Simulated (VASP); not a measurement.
# Ti (P6_3/mmc) in VASP: notebook

Runs on Ti. Level: LDA. Tasks: single point, relaxation of shape and atoms at fixed volume.

Program: VASP 6.6.1. These are calculated values, not measurements. Logs are shortened: lines on timing, memory, paths and dates and some standing lists are left out, and cuts for length are marked.

## (1) The cell of the first run

The structure is hexagonal, space group P6_3/mmc (No. 194). The conventional cell has a = 2.864 Å, b = 2.864 Å, c = 4.535 Å, α = 90.00°, β = 90.00°, γ = 120.00°. Within 3.7 Å of Ti (site symmetry -6m2) lie 12 Ti at 2.81 to 2.86 Å.

## (2) Single point, LDA

INCAR reads:

```
SYSTEM = Ti
  PREC = Accurate
  ENCUT = 520
  EDIFF = 1E-7
  ISMEAR = 0
  SIGMA = 0.1
  LREAL = .False.
  LASPH = .True.
  NELM = 80
  ALGO = Fast
  ISIF = 2
  LWAVE = .False.
  LCHARG = .False.
  NBANDS = 19
```

KPOINTS reads:

```
regular mesh
0
Gamma
  18 18 10
  0 0 0
```

POSCAR reads:

```
Ti
1.0
    2.8639557855      0.0000000000      0.0000000000
   -1.4319778928      2.4802584655      0.0000000000
    0.0000000000      0.0000000000      4.5349213438
Ti
2
Direct
    0.3333333333      0.6666666667      0.2500000000
    0.6666666667      0.3333333333      0.7500000000
```

Potentials or basis: VASP PAW LDA potentials, release 64 (Ti_sv).

Started as:

```
cat potpaw_LDA.64/Ti_sv/POTCAR > POTCAR
mpirun -np 1 vasp_std > vasp.out
```

OUTCAR:

```text
SYSTEM = Ti
   PREC = Accurate
   ENCUT = 520
   EDIFF = 1E-7
   ISMEAR = 0
   LREAL = .False.
   LASPH = .True.
   NELM = 80
   ISIF = 2

 ion  position               nearest neighbor table
   1  0.333  0.667  0.250-   2 2.81   2 2.81   2 2.81   2 2.81   2 2.81   2 2.81
   2  0.667  0.333  0.750-   1 2.81   1 2.81   1 2.81   1 2.81   1 2.81   1 2.81

  LATTYP: Found a hexagonal cell.
 ALAT       =     2.8639557855
 C/A-ratio  =     1.5834467022

  Lattice vectors:

 A1 = (   2.8639557855,   0.0000000000,   0.0000000000)
 A2 = (  -1.4319778928,   2.4802584655,   0.0000000000)
 A3 = (   0.0000000000,   0.0000000000,   4.5349213438)

Analysis of symmetry for initial positions (statically):
=====================================================================
 Subroutine PRICEL returns:
 Original cell was already a primitive cell.

 Routine SETGRP: Setting up the symmetry group for a
 hexagonal supercell.

 Subroutine GETGRP returns: Found 24 space group operations
 (whereof 12 operations were pure point group operations)
 out of a pool of 24 trial point group operations.

The static configuration has the point symmetry D_3d.
 The point group associated with its full space group is D_6h.

Analysis of symmetry for dynamics (positions and initial velocities):
=====================================================================
 Subroutine PRICEL returns:
 Original cell was already a primitive cell.

 Routine SETGRP: Setting up the symmetry group for a
 hexagonal supercell.

 Subroutine GETGRP returns: Found 24 space group operations
 (whereof 12 operations were pure point group operations)
 out of a pool of 24 trial point group operations.

The dynamic configuration has the point symmetry D_3d.
 The point group associated with its full space group is D_6h.

 Subroutine INISYM returns: Found 24 space group operations
 (whereof 12 operations are pure point group operations),
 and found     1 'primitive' translations

----------------------------------------------------------------------------------------

                                     Primitive cell

  volume of cell :      32.2131

  direct lattice vectors                    reciprocal lattice vectors
     2.863955785  0.000000000  0.000000000     0.349167402  0.201591893  0.000000000
    -1.431977893  2.480258465  0.000000000     0.000000000  0.403183787  0.000000000
     0.000000000  0.000000000  4.534921344     0.000000000  0.000000000  0.220510991

  length of vectors
[... 81 lines left out ...]
   NELM   =     80;   NELMIN=  2; NELMDL= -5     # of ELM steps
   EDIFF  = 0.1E-06   stopping-criterion for ELM
   LREAL  =      F    real-space projection
   EDIFFG = 0.1E-05   stopping-criterion for IOM
   NSW    =      0    number of steps for IOM
   IBRION =     -1    ionic relax: 0-MD 1-quasi-New 2-CG
   NFREE  =      0    steps in history (QN), initial steepest desc. (CG)
   ISIF   =      2    stress and relaxation
   ISYM   =      2    0-nonsym 1-usesym 2-fastsym
   POTIM  = 0.5000    time-step for ionic-motion
   TEBEG  =    0.0;   TEEND  =   0.0 temperature during run
   PSTRESS=    0.0 pullay stress
   NELECT =      24.0000    total number of electrons
   NUPDOWN=      -1.0000    fix difference up-down
   EMIN   =  10.00;   EMAX   =-10.00  energy-range for DOS
   EFERMI =   0.00;   METHOD = LEGACY
   ISMEAR =     0;   SIGMA  =   0.10  broadening in eV -4-tet -1-fermi 0-gaus
   EFERMI_NEDOS =   21; number of points for ismear=-14 and -15
   IALGO  =     68    algorithm
   IMIX   =      4    mixing-type and parameters
     AMIX     =   0.40;   BMIX     =  1.00
     AMIX_MAG =   1.60;   BMIX_MAG =  1.00
  volume/ion in A,a.u.               =      16.11       108.69
  Fermi-wavevector in a.u.,A,eV,Ry     =   1.484115  2.804571 29.968159  2.202598
  Thomas-Fermi vector in A             =   2.597692
   LORBIT       =      0    0 simple, 1 ext, 2 COOP (PROOUT), +10 PAW based schemes
   GGA     = CA    functional components
   LHFCALC =     F    Hartree Fock is set to
   AEXX    =    0.0000 exact exchange contribution
   IVDW    =     0    specifies the selected vdW correction
   LEPSILON=     F    determine dielectric tensor
   LRPA    =     F    only Hartree local field effects (RPA)
 non-spin polarized calculation
 RMM-DIIS sequential band-by-band and
 Gauss-broadening in eV      SIGMA  =   0.10
  energy-cutoff  :      520.00
  volume of cell :       32.21
 maximum number of plane-waves:       884
 NGX is ok and might be reduce to    24

 number of electron      24.0000003 magnetization

 Free energy of the ion-electron system (eV)
  ---------------------------------------------------
  ext. energy  EPLUGINS =         0.00000000
  ---------------------------------------------------
  free energy    TOTEN  =       -17.10487275 eV

  energy without entropy =      -17.09502574  energy(sigma->0) =      -17.09994925

 E-fermi :   8.9174     XC(G=0): -12.1505

 val. band max:        8.9155269030   @ k =   0.3889   0.1667   0.3000
 cond. band min:       8.9209046650   @ k =   0.0556   0.0000   0.5000
 fundamental gap:      0.0053777620
 Fermi energy:         8.9174312717

 k-point     1 :       0.0000    0.0000    0.0000
  band No.  band energies     occupation
      1     -47.1388      2.00000
      2     -46.9430      2.00000
      3     -24.2141      2.00000
      4     -23.3809      2.00000
      5     -23.3809      2.00000
      6     -23.2833      2.00000
[... 505 lines left out ...]
      6     -23.5995      2.00000
[... 11 lines left out ...]
     18      12.7096      0.00000
     19      13.5796      0.00000

 [... further k-points ...]

------------------------ aborting loop because EDIFF is reached ----------------------------------------

  FORCE on cell =-STRESS in cart. coord.  units (eV):
  Direction    XX          YY          ZZ          XY          YZ          ZX
  --------------------------------------------------------------------------------------
  -------------------------------------------------------------------------------------
  Total       -0.0392760     -0.0392760     -0.0353840      0.0000000     -0.0000000      0.0000000
  in kB       -1.9534605     -1.9534604     -1.7598844      0.0000000     -0.0000000      0.0000000
  external PRESSURE =      -1.8889351 kB  Pullay stress =       0.0000000 kB

 VOLUME and BASIS-vectors are now :
 -----------------------------------------------------------------------------
  energy-cutoff  :      520.00
  volume of cell :       32.21
      direct lattice vectors                 reciprocal lattice vectors
     2.863955785  0.000000000  0.000000000     0.349167402  0.201591893  0.000000000
    -1.431977893  2.480258465  0.000000000     0.000000000  0.403183787  0.000000000
     0.000000000  0.000000000  4.534921344     0.000000000  0.000000000  0.220510991

 POSITION                                       TOTAL-FORCE (eV/Angst)
 -----------------------------------------------------------------------------------
     -0.00000      1.65351      1.13373        -0.000000      0.000000      0.000000
      1.43198      0.82675      3.40119         0.000000     -0.000000      0.000000
 -----------------------------------------------------------------------------------
    total drift:                                0.000000     -0.000000      0.000000

  FREE ENERGIE OF THE ION-ELECTRON SYSTEM (eV)
  ---------------------------------------------------
  free  energy   TOTEN  =       -17.1048727500 eV

  energy  without entropy=      -17.0950257443  energy(sigma->0) =      -17.09994925
```

It took 6.8 min on 1 thread of Intel Xeon 6975P-C (Granite Rapids), shared host; peak memory 0.22 GiB.

What came out:

| Property | Result |
| --- | --- |
| Free energy | -17.1049 eV |
| Pressure | -0.2 GPa |
| Band gap on the k mesh | zero (bands 12 and 13 overlap by 1.15 eV) |

Levels at points of the mesh, in eV from the Fermi level:
| k point | band 10 | band 11 | band 12 | band 13 | band 14 | band 15 |
| --- | --- | --- | --- | --- | --- | --- |
| (0.00, 0.00, 0.00) | -2.87 | 0.78 | 0.78 | 0.92 | 1.11 | 1.33 |
| (0.50, 0.00, 0.00) | -2.40 | -2.06 | -0.47 | 0.44 | 0.68 | 1.27 |
| (0.00, 0.00, 0.50) | -4.34 | 0.08 | 0.08 | 0.67 | 0.67 | 0.67 |
| (0.50, 0.00, 0.50) | -2.75 | -0.92 | -0.92 | 1.61 | 1.61 | 1.83 |

## (3) Single point, LDA

This run uses another cell than the first one, of 16.15 Å³/atom.

INCAR reads:

```
PREC     = Accurate       # precision mode
ENCUT    = 520            # plane-wave cutoff, eV
EDIFF    = 1E-6           # SCF threshold, eV
ISMEAR   = -1             # smearing method
SIGMA    = 0.15           # smearing width, eV
LREAL    = F              # projectors in reciprocal space
LASPH    = T              # aspherical terms in the spheres
NELM     = 80             # most SCF steps
ALGO     = Fast           # electronic algorithm
ISIF     = 2              # what is computed and relaxed
LWAVE    = F              # write WAVECAR
LCHARG   = F              # write CHGCAR
NBANDS   = 19             # bands
```

KPOINTS reads:

```
regular mesh
0
Gamma
  18 18 10
```

POSCAR reads:

```
Ti
1.0
    2.8647332339      0.0000000000      0.0000000000
   -1.4323666170      2.4809317556      0.0000000000
    0.0000000000      0.0000000000      4.5459911018
Ti
2
Direct
    0.3333333333      0.6666666667      0.2500000000
    0.6666666667      0.3333333333      0.7500000000
```

Potentials or basis: VASP PAW LDA potentials, release 64 (Ti_sv).

Started as:

```
cat potpaw_LDA.64/Ti_sv/POTCAR > POTCAR
mpirun -np 1 vasp_std > vasp.out
```

Wall time 5.5 min (1 thread of Intel Xeon 6975P-C (Granite Rapids), shared host); peak memory 0.22 GiB.

Results (log left out):

```yaml
Free_energy: -17.1831 eV
Pressure: 0.0 GPa
Band_gap_on_the_k_mesh: zero (bands 12 and 13 overlap by 1.15 eV)
```

Levels at points of the mesh, in eV from the Fermi level:
| k point | band 8 | band 9 | band 10 | band 11 | band 12 | band 13 | band 14 | band 15 | band 16 | band 17 |
| --- | --- | --- | --- | --- | --- | --- | --- | --- | --- | --- |
| (0.00, 0.00, 0.00) | -32.11 | -6.24 | -2.81 | 0.83 | 0.83 | 0.97 | 1.14 | 1.38 | 1.38 | 1.78 |
| (0.50, 0.00, 0.00) | -32.20 | -2.37 | -2.33 | -1.99 | -0.41 | 0.52 | 0.73 | 1.33 | 3.70 | 3.95 |
| (0.00, 0.00, 0.50) | -32.18 | -4.29 | -4.29 | 0.14 | 0.14 | 0.73 | 0.73 | 0.73 | 0.73 | 3.09 |
| (0.50, 0.00, 0.50) | -32.32 | -2.68 | -2.68 | -0.86 | -0.86 | 1.66 | 1.66 | 1.90 | 1.90 | 3.85 |

## (4) Single point, LDA (16.48 Å³/atom)

This run uses another cell than the first one, of 16.48 Å³/atom.

INCAR reads:

```
SYSTEM = Ti
ALGO     = Fast           ! electronic algorithm
EDIFF    = 1E-7           ! SCF threshold, eV
ENCUT    = 520            ! plane-wave cutoff, eV
GGA      = CA             ! functional
ISIF     = 2              ! what is computed and relaxed
ISMEAR   = -1             ! smearing method
LASPH    = .TRUE.         ! aspherical terms in the spheres
LCHARG   = .TRUE.         ! write CHGCAR
LELF     = .TRUE.         ! ELF
LREAL    = .FALSE.        ! projectors in reciprocal space
LVHAR    = .TRUE.       
LWAVE    = .FALSE.        ! write WAVECAR
NBANDS   = 19             ! bands
NELM     = 100            ! most SCF steps
PREC     = Accurate       ! precision mode
SIGMA    = 0.15           ! smearing width, eV
```

KPOINTS reads:

```
k-points
0
G
  18 18 10
  0 0 0
```

POSCAR reads:

```
Ti
1.0
    2.8844256750      0.0000000000      0.0000000000
   -1.4422128375      2.4979859099      0.0000000000
    0.0000000000      0.0000000000      4.5738131676
Ti
2
Direct
    0.3333333333      0.6666666667      0.2500000000
    0.6666666667      0.3333333333      0.7500000000
```

Started as:

```
cat potpaw_LDA.64/Ti_sv/POTCAR > POTCAR
mpirun -np 1 vasp_std > vasp.out
```

It took 6.6 min on 1 thread of Intel Xeon 6975P-C (Granite Rapids), shared host; peak memory 0.22 GiB.

Results (log left out):

```yaml
Free_energy: -17.1778 eV
Pressure: -2.5 GPa
Band_gap_on_the_k_mesh: zero (bands 12 and 13 overlap by 1.12 eV)
```

Levels at points of the mesh, in eV from the Fermi level:
| k point | band 10 | band 11 | band 12 | band 13 | band 14 | band 15 |
| --- | --- | --- | --- | --- | --- | --- |
| (0.00, 0.00, 0.00) | -2.76 | 0.82 | 0.82 | 0.96 | 1.08 | 1.36 |
| (0.50, 0.00, 0.00) | -2.27 | -1.93 | -0.44 | 0.51 | 0.72 | 1.30 |
| (0.00, 0.00, 0.50) | -4.27 | 0.14 | 0.14 | 0.72 | 0.72 | 0.72 |
| (0.50, 0.00, 0.50) | -2.63 | -0.84 | -0.84 | 1.60 | 1.60 | 1.86 |

## (5) Relaxation of shape and atoms at fixed volume, LDA (15.83 Å³/atom)

This run uses another cell than the first one, of 15.83 Å³/atom.

INCAR reads:

```
SYSTEM = Ti
PREC     = Accurate       ! precision mode
ENCUT    = 600            ! plane-wave cutoff, eV
EDIFF    = 1E-6           ! SCF threshold, eV
ISMEAR   = -1             ! smearing method
SIGMA    = 0.15           ! smearing width, eV
LREAL    = .FALSE.        ! projectors in reciprocal space
LASPH    = .TRUE.         ! aspherical terms in the spheres
NELM     = 80             ! most SCF steps
ALGO     = Fast           ! electronic algorithm
ISIF     = 4              ! what is computed and relaxed
LWAVE    = .FALSE.        ! write WAVECAR
LCHARG   = .FALSE.        ! write CHGCAR
IBRION   = 2              ! ionic algorithm
NSW      = 80             ! ionic steps
EDIFFG   = -0.001         ! ionic threshold
```

KPOINTS reads:

```
regular mesh
0
G
  18 18 10
  0 0 0
```

POSCAR reads:

```
Ti
1.0
    2.8455062570      0.0000000000      0.0000000000
   -1.4227531285      2.4642807052      0.0000000000
    0.0000000000      0.0000000000      4.5154801751
Ti
2
Direct
    0.3333333333      0.6666666667      0.2500000000
    0.6666666667      0.3333333333      0.7500000000
```

Started as:

```
cat potpaw_LDA.64/Ti_sv/POTCAR > POTCAR
mpirun -np 1 vasp_std > vasp.out
```

Wall time 6.4 min (1 thread of Intel Xeon 6975P-C (Granite Rapids), shared host); peak memory 0.24 GiB.

The run converged. Its results:

```yaml
Free_energy: -17.1776 eV
Energy_gained_by_relaxing: 0.0 meV/atom
Ionic_steps: 7
Pressure_after_relaxing: 2.4 GPa
Band_gap_on_the_k_mesh: zero (bands 12 and 13 overlap by 1.16 eV)
```

Final structure:
```yaml
crystal:
  lattice:
    - [2.84444, 0.00000, 0.00000]
    - [-1.42222, 2.46336, 0.00000]
    - [0.00000, 0.00000, 4.51885]
  atoms:
    - { symbol: Ti, position: [0.33333, 0.66667, 0.25000] }
    - { symbol: Ti, position: [0.66667, 0.33333, 0.75000] }
```

Levels at points of the mesh, in eV from the Fermi level:
| k point | band 10 | band 11 | band 12 | band 13 | band 14 | band 15 |
| --- | --- | --- | --- | --- | --- | --- |
| (0.00, 0.00, 0.00) | -2.86 | 0.84 | 0.84 | 0.98 | 1.19 | 1.41 |
| (0.50, 0.00, 0.00) | -2.39 | -2.05 | -0.37 | 0.52 | 0.75 | 1.35 |
| (0.00, 0.00, 0.50) | -4.30 | 0.14 | 0.14 | 0.74 | 0.74 | 0.74 |
| (0.50, 0.00, 0.50) | -2.74 | -0.90 | -0.90 | 1.73 | 1.73 | 1.95 |

## (6) Summary

```csv
task,cell,cutoff (eV),smearing,gap on the mesh (eV),pressure (GPa)
single point,"a = 2.864, b = 2.864, c = 4.535 Å, angles 90.0, 90.0, 120.0°, 2 atoms",520,gaussian 0.1 eV,none,-0.2
single point,"a = 2.865, b = 2.865, c = 4.546 Å, angles 90.0, 90.0, 120.0°, 2 atoms",520,fermi-dirac 0.15 eV,none,0.0
single point,"a = 2.884, b = 2.884, c = 4.574 Å, angles 90.0, 90.0, 120.0°, 2 atoms",520,fermi-dirac 0.15 eV,none,-2.5
relaxation of shape and atoms at fixed volume,"relaxed from a = 2.846, b = 2.846, c = 4.515 Å, angles 90.0, 90.0, 120.0°, 2 atoms",600,fermi-dirac 0.15 eV,none,2.4
```

Alike in all rows: level LDA; potentials or basis VASP PAW LDA potentials, release 64 (Ti_sv); no spin polarisation; k mesh 18 × 18 × 10.

Total energies depend on the potentials used, so only differences within one code and one set of settings carry meaning.

The gap in the log of VASP goes by the Fermi energy; the results here count the filled bands.